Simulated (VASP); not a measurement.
# Ga4P4CO in VASP: single point with PBE+D3(BJ)

Aim: the single point of Ga4P4CO with PBE+D3(BJ).

All numbers are computed with VASP 6.6.1; they aren't measurements. Logs are shortened: lines on timing, memory, paths and dates and some standing lists are left out, and cuts for length are marked.

## Step 1: The cell of the first run

The cell holds a slab with vacuum, 10 atoms: a = 7.762 Å, b = 7.762 Å, c = 18.397 Å, α = 90.00°, β = 90.00°, γ = 120.00°.

## Step 2: Single point, PBE+D3(BJ)

File INCAR:

```
SYSTEM = Ga4P4CO
  PREC = Accurate
  ENCUT = 520
  EDIFF = 1E-6
  ISMEAR = 0
  SIGMA = 0.05
  LREAL = .False.
  LASPH = .True.
  NELM = 120
  ALGO = Normal
  ISIF = 2
  LWAVE = .False.
  LCHARG = .False.
  LDIPOL = .True.
  IDIPOL = 3
  DIPOL = 0.5 0.5 0.239
  GGA = PE
  IVDW = 12
  NBANDS = 52
  GGA_COMPAT = .False.
  NELMDL = -8
```

File KPOINTS:

```
regular mesh
0
Gamma
  6 6 1
  0 0 0
```

File POSCAR:

```
Ga4P4CO
1.0
    7.7624158061      0.0000000000      0.0000000000
   -3.8812079030      6.7224492828      0.0000000000
    0.0000000000      0.0000000000     18.3968054281
Ga P C O
4 4 1 1
Direct
    0.1666666667      0.3333333333      0.2389983112
    0.1666666667      0.8333333333      0.2389983112
    0.6666666667      0.3333333333      0.2389983112
    0.6666666667      0.8333333333      0.2389983112
    0.3333333333      0.1666666667      0.2174290540
    0.3333333333      0.6666666667      0.2174290540
    0.8333333333      0.1666666667      0.2174290540
    0.8333333333      0.6666666667      0.2174290540
    0.4415763536      0.5584236464      0.2824841220
    0.5584236464      0.4415763536      0.2824841220
```

Potentials or basis: VASP PAW PBE potentials, release 64 (Ga_d, P, C, O).

Launch:

```bash
> cat potpaw_PBE.64/Ga_d/POTCAR potpaw_PBE.64/P/POTCAR potpaw_PBE.64/C/POTCAR potpaw_PBE.64/O/POTCAR > POTCAR
> mpirun -np 1 vasp_std > vasp.out
```

OUTCAR:

```text
SYSTEM = Ga4P4CO
   PREC = Accurate
   ENCUT = 520
   EDIFF = 1E-6
   ISMEAR = 0
   LREAL = .False.
   LASPH = .True.
   NELM = 120
   ISIF = 2
   GGA = PE
   IVDW = 12
   NELMDL = -8
 IVDW          = 12

 ion  position               nearest neighbor table
   1  0.167  0.333  0.239-   9 2.13   5 2.28   6 2.28   7 2.28
   2  0.167  0.833  0.239-   6 2.28   5 2.28   8 2.28
   3  0.667  0.333  0.239-  10 1.66   7 2.28   8 2.28   5 2.28
   4  0.667  0.833  0.239-   9 2.13   8 2.28   7 2.28   6 2.28
   5  0.333  0.167  0.217-   1 2.28   2 2.28   3 2.28  10 2.30
   6  0.333  0.667  0.217-   9 1.88   2 2.28   1 2.28   4 2.28
   7  0.833  0.167  0.217-   3 2.28   4 2.28   1 2.28
   8  0.833  0.667  0.217-   4 2.28   3 2.28   2 2.28  10 2.30
   9  0.442  0.558  0.282-  10 1.57   6 1.88   4 2.13   1 2.13
  10  0.558  0.442  0.282-   9 1.57   3 1.66   5 2.30   8 2.30

  LATTYP: Found a hexagonal cell.
 ALAT       =     7.7624158061
 C/A-ratio  =     2.3699845367

  Lattice vectors:

 A1 = (   7.7624158061,   0.0000000000,   0.0000000000)
 A2 = (  -3.8812079030,   6.7224492828,   0.0000000000)
 A3 = (   0.0000000000,   0.0000000000,  18.3968054281)

Analysis of symmetry for initial positions (statically):
=====================================================================
 Subroutine PRICEL returns:
 Original cell was already a primitive cell.

 Routine SETGRP: Setting up the symmetry group for a
 hexagonal supercell.

 Subroutine GETGRP returns: Found  2 space group operations
 (whereof  2 operations were pure point group operations)
 out of a pool of 24 trial point group operations.

The static configuration has the point symmetry C_1h.

Analysis of symmetry for dynamics (positions and initial velocities):
=====================================================================
 Subroutine PRICEL returns:
 Original cell was already a primitive cell.

 Routine SETGRP: Setting up the symmetry group for a
 hexagonal supercell.

 Subroutine GETGRP returns: Found  2 space group operations
 (whereof  2 operations were pure point group operations)
 out of a pool of 24 trial point group operations.

The dynamic configuration has the point symmetry C_1h.

 Subroutine INISYM returns: Found  2 space group operations
 (whereof  2 operations are pure point group operations),
 and found     1 'primitive' translations

----------------------------------------------------------------------------------------

                                     Primitive cell

  volume of cell :     959.9903

  direct lattice vectors                    reciprocal lattice vectors
     7.762415806  0.000000000  0.000000000     0.128825874  0.074377653  0.000000000
    -3.881207903  6.722449283  0.000000000     0.000000000  0.148755306  0.000000000
     0.000000000  0.000000000 18.396805428     0.000000000  0.000000000  0.054357263

  length of vectors
     7.762415806  7.762415806 18.396805428     0.148755306  0.148755306  0.054357263

  position of ions in fractional coordinates (direct lattice)
     0.166666667  0.333333333  0.238998311
     0.166666667  0.833333333  0.238998311
     0.666666667  0.333333333  0.238998311
     0.666666667  0.833333333  0.238998311
     0.333333333  0.166666667  0.217429054
     0.333333333  0.666666667  0.217429054
     0.833333333  0.166666667  0.217429054
     0.833333333  0.666666667  0.217429054
     0.441576354  0.558423646  0.282484122
     0.558423646  0.441576354  0.282484122

  ion indices of the primitive-cell ions
   primitive index   ion index
                 1           1
                 2           2
                 3           3
                 4           4
                 5           5
                 6           6
                 7           7
                 8           8
                 9           9
                10          10

----------------------------------------------------------------------------------------

 KPOINTS: regular mesh

Automatic generation of k-mesh.
 Grid dimensions read from file:
 generate k-points for:    6    6    1

 Generating k-lattice:

  Cartesian coordinates                     Fractional coordinates (reciprocal lattice)
     0.021470979  0.012396275  0.000000000     0.166666667  0.000000000  0.000000000
     0.000000000  0.024792551  0.000000000     0.000000000  0.166666667  0.000000000
     0.000000000  0.000000000  0.054357263     0.000000000  0.000000000  1.000000000

  Length of vectors
     0.024792551  0.024792551  0.054357263

  Shift w.r.t. Gamma in fractional coordinates (k-lattice)
     0.000000000  0.000000000  0.000000000

 Subroutine IBZKPT returns following result:
 ===========================================

 Found     13 irreducible k-points:

 Following reciprocal coordinates:
            Coordinates               Weight
  0.000000  0.000000  0.000000      1.000000
  0.166667 -0.000000  0.000000      4.000000
 -0.166667  0.166667  0.000000      2.000000
  0.333333  0.000000  0.000000      4.000000
 -0.333333  0.333333  0.000000      2.000000
  0.500000  0.000000  0.000000      2.000000
  0.500000  0.500000  0.000000      1.000000
  0.166667  0.166667  0.000000      2.000000
 -0.166667  0.333333  0.000000      4.000000
  0.333333  0.166667  0.000000      4.000000
 -0.166667  0.500000  0.000000      4.000000
  0.500000  0.333333  0.000000      4.000000
  0.333333  0.333333  0.000000      2.000000
   k-points           NKPTS =     13   k-points in BZ     NKDIM =     13   number of bands    NBANDS=     52
   number of dos      NEDOS =    301   number of ions     NIONS =     10
   total plane-waves  NPLWV = 504000
   dimension x,y,z NGX =    60 NGY =   60 NGZ =  140
   dimension x,y,z NGXF=   120 NGYF=  120 NGZF=  280
   ions per type =               4   4   1   1
   NGX,Y,Z   is equivalent  to a cutoff of  12.85, 12.85, 12.65 a.u.
   NGXF,Y,Z  is equivalent  to a cutoff of  25.70, 25.70, 25.30 a.u.
 SYSTEM =  Ga4P4CO
   PREC   = accura    normal or accurate (medium, high low for compatibility)
   ISTART =      0    job   : 0-new  1-cont  2-samecut
   ICHARG =      2    charge: 1-file 2-atom 10-const
   ISPIN  =      1    spin polarized calculation?
   LNONCOLLINEAR =      F non collinear calculations
   LSORBIT =      F    spin-orbit coupling
   LASPH  =      T    aspherical Exc in radial PAW
   ENCUT  =  520.0 eV  38.22 Ry    6.18 a.u.  14.43 14.43 34.21*2*pi/ulx,y,z
   NELM   =    120;   NELMIN=  2; NELMDL= -8     # of ELM steps
   EDIFF  = 0.1E-05   stopping-criterion for ELM
   LREAL  =      F    real-space projection
   EDIFFG = 0.1E-04   stopping-criterion for IOM
   NSW    =      0    number of steps for IOM
   IBRION =     -1    ionic relax: 0-MD 1-quasi-New 2-CG
   NFREE  =      0    steps in history (QN), initial steepest desc. (CG)
   ISIF   =      2    stress and relaxation
   ISYM   =      2    0-nonsym 1-usesym 2-fastsym
   POTIM  = 0.5000    time-step for ionic-motion
   TEBEG  =    0.0;   TEEND  =   0.0 temperature during run
   PSTRESS=    0.0 pullay stress
   NELECT =      82.0000    total number of electrons
   NUPDOWN=      -1.0000    fix difference up-down
   EMIN   =  10.00;   EMAX   =-10.00  energy-range for DOS
   EFERMI =   0.00;   METHOD = LEGACY
   ISMEAR =     0;   SIGMA  =   0.05  broadening in eV -4-tet -1-fermi 0-gaus
   EFERMI_NEDOS =   21; number of points for ismear=-14 and -15
   IALGO  =     38    algorithm
   IMIX   =      4    mixing-type and parameters
     AMIX     =   0.40;   BMIX     =  1.00
     AMIX_MAG =   1.60;   BMIX_MAG =  1.00
  volume/ion in A,a.u.               =      96.00       647.83
  Fermi-wavevector in a.u.,A,eV,Ry     =   0.720981  1.362457  7.072494  0.519814
  Thomas-Fermi vector in A             =   1.810572
   LORBIT       =      0    0 simple, 1 ext, 2 COOP (PROOUT), +10 PAW based schemes
   GGA     = PE    functional components
   LHFCALC =     F    Hartree Fock is set to
   AEXX    =    0.0000 exact exchange contribution
   IVDW    =    12    specifies the selected vdW correction
   LEPSILON=     F    determine dielectric tensor
   LRPA    =     F    only Hartree local field effects (RPA)
 non-spin polarized calculation
 Gauss-broadening in eV      SIGMA  =   0.05
  energy-cutoff  :      520.00
  volume of cell :      959.99
 maximum number of plane-waves:     25887
 NGX is ok and might be reduce to    60
   NGX = 29   NGY = 29   NGZ = 69

 dipolmoment           0.000000      0.000000      0.056807 electrons x Angstroem

 number of electron      82.0000007 magnetization

 dipolmoment           0.000000      0.000000     -0.081304 electrons x Angstroem

 Free energy of the ion-electron system (eV)
  ---------------------------------------------------
  ext. energy  EPLUGINS =         0.00000000
  ---------------------------------------------------
  free energy    TOTEN  =       -40.10472117 eV

  energy without entropy =      -40.10367315  energy(sigma->0) =      -40.10419716

 E-fermi :  -2.9432     XC(G=0):  -2.5009

 val. band max:       -3.0088894668   @ k =   0.5000   0.3333   0.0000
 cond. band min:      -2.8889726733   @ k =   0.3333   0.3333   0.0000
 fundamental gap:      0.1199167936
 Fermi energy:        -2.9431774768

 k-point     1 :       0.0000    0.0000    0.0000
  band No.  band energies     occupation
      1     -24.3630      2.00000
      2     -18.7511      2.00000
      3     -18.4029      2.00000
      4     -18.3790      2.00000
      5     -18.3089      2.00000
      6     -18.2729      2.00000
[... 44 lines left out ...]
     51       1.4847      0.00000
     52       1.8795      0.00000

 k-point     2 :       0.1667   -0.0000    0.0000
  band No.  band energies     occupation
      1     -24.3629      2.00000
      2     -18.7474      2.00000
      3     -18.4015      2.00000
      4     -18.3778      2.00000
      5     -18.3127      2.00000
      6     -18.2787      2.00000
[... 44 lines left out ...]
     51       1.5415      0.00000
     52       1.8682      0.00000

 k-point     3 :      -0.1667    0.1667    0.0000
  band No.  band energies     occupation
      1     -24.3628      2.00000
      2     -18.7579      2.00000
      3     -18.4031      2.00000
      4     -18.3761      2.00000
      5     -18.3217      2.00000
      6     -18.2627      2.00000
[... 44 lines left out ...]
     51       1.4980      0.00000
     52       1.7951      0.00000
[... 441 lines left out ...]
 k-point    12 :       0.5000    0.3333    0.0000
  band No.  band energies     occupation
      1     -24.3622      2.00000
      2     -18.7680      2.00000
      3     -18.4019      2.00000
      4     -18.3682      2.00000
      5     -18.3383      2.00000
      6     -18.2513      2.00000
[... 44 lines left out ...]
     51       1.5923      0.00000
     52       1.8167      0.00000

 k-point    13 :       0.3333    0.3333    0.0000
  band No.  band energies     occupation
      1     -24.3623      2.00000
      2     -18.7508      2.00000
      3     -18.3991      2.00000
      4     -18.3699      2.00000
      5     -18.3369      2.00000
      6     -18.2682      2.00000
[... 44 lines left out ...]
     51       1.4389      0.00000
     52       1.7658      0.00000

------------------------ aborting loop because EDIFF is reached ----------------------------------------

 vacuum level on the upper side and lower side of the slab       (xc-potential included)        -0.219         0.042

 Edisp (eV)   -1.25484

 E8    (eV) :    -0.5489

  FORCE on cell =-STRESS in cart. coord.  units (eV):
  Direction    XX          YY          ZZ          XY          YZ          ZX
  --------------------------------------------------------------------------------------
  -------------------------------------------------------------------------------------
  Total       8.80592     9.20040     7.08779     0.34163     3.00885    -5.21148
  in kB      14.69665    15.35502    11.82917     0.57016     5.02162    -8.69771
  external pressure =       13.96 kB  Pullay stress =        0.00 kB

 VOLUME and BASIS-vectors are now :
 -----------------------------------------------------------------------------
  energy-cutoff  :      520.00
  volume of cell :      959.99
      direct lattice vectors                 reciprocal lattice vectors
     7.762415806  0.000000000  0.000000000     0.128825874  0.074377653  0.000000000
    -3.881207903  6.722449283  0.000000000     0.000000000  0.148755306  0.000000000
     0.000000000  0.000000000 18.396805428     0.000000000  0.000000000  0.054357263

 POSITION                                       TOTAL-FORCE (eV/Angst)
 -----------------------------------------------------------------------------------
      0.00000      2.24082      4.39681        -0.207481     -0.674959      0.632302
     -1.94060      5.60204      4.39681        -0.769082      0.444029      0.042906
      3.88121      2.24082      4.39681         5.253568     -3.033149     -3.333640
      1.94060      5.60204      4.39681         0.480791      0.517163      0.632302
      1.94060      1.12041      4.00000        -0.074659     -2.092275     -1.067881
     -0.00000      4.48163      4.00000        -0.310259      0.179128     -2.353087
      5.82181      1.12041      4.00000        -0.214859      0.124049     -0.131395
      3.88121      4.48163      4.00000         1.774634      1.110794     -1.067881
      1.26034      3.75397      5.19681         1.484013     -0.856795      2.446494
      2.62087      2.96847      5.19681        -7.416666      4.282014      4.199879
 -----------------------------------------------------------------------------------
    total drift:                                0.000098     -0.000057      0.000458

  FREE ENERGIE OF THE ION-ELECTRON SYSTEM (eV)
  ---------------------------------------------------
  free  energy   TOTEN  =       -41.3595652002 eV

  energy  without entropy=      -41.3585171848  energy(sigma->0) =      -41.35904119

 vacuum level on the upper side and lower side of the slab         1.644         1.901
```

It took 50 min on 1 thread of Intel Xeon 8259CL, shared host; peak memory 1.3 GiB.

What came out:

```
Free energy                : -41.3596 eV
Largest force              : 9.538 eV/Å
Band gap on the k mesh     : 0.12 eV (least direct gap 0.28 eV)
Dispersion energy per atom : -0.125 eV
```

Forces on the atoms (eV/Å):
```
Ga  -0.207 -0.675  0.632
Ga  -0.769  0.444  0.043
Ga   5.254 -3.033 -3.334
Ga   0.481  0.517  0.632
P   -0.075 -2.092 -1.068
P   -0.310  0.179 -2.353
P   -0.215  0.124 -0.131
P    1.775  1.111 -1.068
C    1.484 -0.857  2.446
O   -7.417  4.282  4.200
```
